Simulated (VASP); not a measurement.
**CO2: electric field gradients with r2SCAN**

The system is CO2.

```
C O
1.0
     5.62400    0.00000    0.00000
     0.00000    5.62400    0.00000
     0.00000    0.00000    5.62400
C O
4 8
Direct
  0.00000 0.00000 0.00000
  0.50000 0.00000 0.50000
  0.50000 0.50000 0.00000
  0.00000 0.50000 0.50000
  0.11995 0.11995 0.11995
  0.38005 0.88005 0.61995
  0.61995 0.38005 0.88005
  0.88005 0.61995 0.38005
  0.88005 0.88005 0.88005
  0.61995 0.11995 0.38005
  0.38005 0.61995 0.11995
  0.11995 0.38005 0.61995
```

```yaml
Program: VASP 6.6.1
Task: electric field gradients
Functional: r2SCAN
Potentials_or_basis: VASP PAW PBE potentials, release 64 (C_h, O_h)
Cutoff: 1100 eV
k_mesh: 4 × 4 × 4
Occupations: fermi-dirac, width 0.02 eV
Spin: no spin polarisation
Dipole_correction: no
Further_INCAR_settings: ALGO = Normal; EDIFF = 1e-07; NBANDS = 44
```

```
Pressure                                : -2.9 GPa
Largest force                           : 0.938 eV/Å
Band gap on the k mesh                  : 7.43 eV
Largest electric field gradient by atom : C -57.4; O +73.6 V/Å²
```

Forces in eV/Å, atoms in the order of the input:
```
C    0.000  0.000  0.000
C    0.000  0.000  0.000
C    0.000  0.000  0.000
C    0.000  0.000  0.000
O   -0.542 -0.542 -0.542
O    0.542  0.542 -0.542
O   -0.542  0.542  0.542
O    0.542 -0.542  0.542
O    0.542  0.542  0.542
O   -0.542 -0.542  0.542
O    0.542 -0.542 -0.542
O   -0.542  0.542 -0.542
```

Levels at points of the mesh, in eV from the valence-band top:
| k point | band 30 | band 31 | band 32 | band 33 | band 34 | band 35 |
| --- | --- | --- | --- | --- | --- | --- |
| (0.00, 0.00, 0.00) | -0.19 | 0.00 | 0.00 | 7.43 | 8.73 | 8.73 |
| (0.50, 0.00, 0.00) | -0.30 | -0.07 | -0.07 | 8.67 | 8.67 | 8.89 |
| (0.50, 0.50, 0.00) | -0.27 | -0.27 | -0.27 | 8.67 | 8.67 | 8.67 |
| (0.50, 0.50, 0.50) | -0.31 | -0.31 | -0.31 | 8.67 | 8.67 | 8.67 |

Electric field gradients, principal values (V/Å²):
```csv
atom,least,middle,greatest (by size)
1 C,28.689,28.689,-57.379
2 C,28.689,28.689,-57.379
3 C,28.689,28.689,-57.379
4 C,28.689,28.689,-57.379
5 O,-36.819,-36.819,73.638
6 O,-36.819,-36.819,73.638
7 O,-36.819,-36.819,73.638
8 O,-36.819,-36.819,73.638
9 O,-36.819,-36.819,73.638
10 O,-36.819,-36.819,73.638
11 O,-36.819,-36.819,73.638
12 O,-36.819,-36.819,73.638
```

Run time: 11 min on 1 thread of Intel(R) Xeon(R) 6975P-C (Granite Rapids), on a shared host, peak memory 0.75 GiB.

Caveat: without QUAD_EFG the Cq values of the log hold for a quadrupole moment of 1 mb, not for the nuclei; the PAW data sets were made with another functional, which shifts forces and pressure a little. A k mesh can miss the band edges.
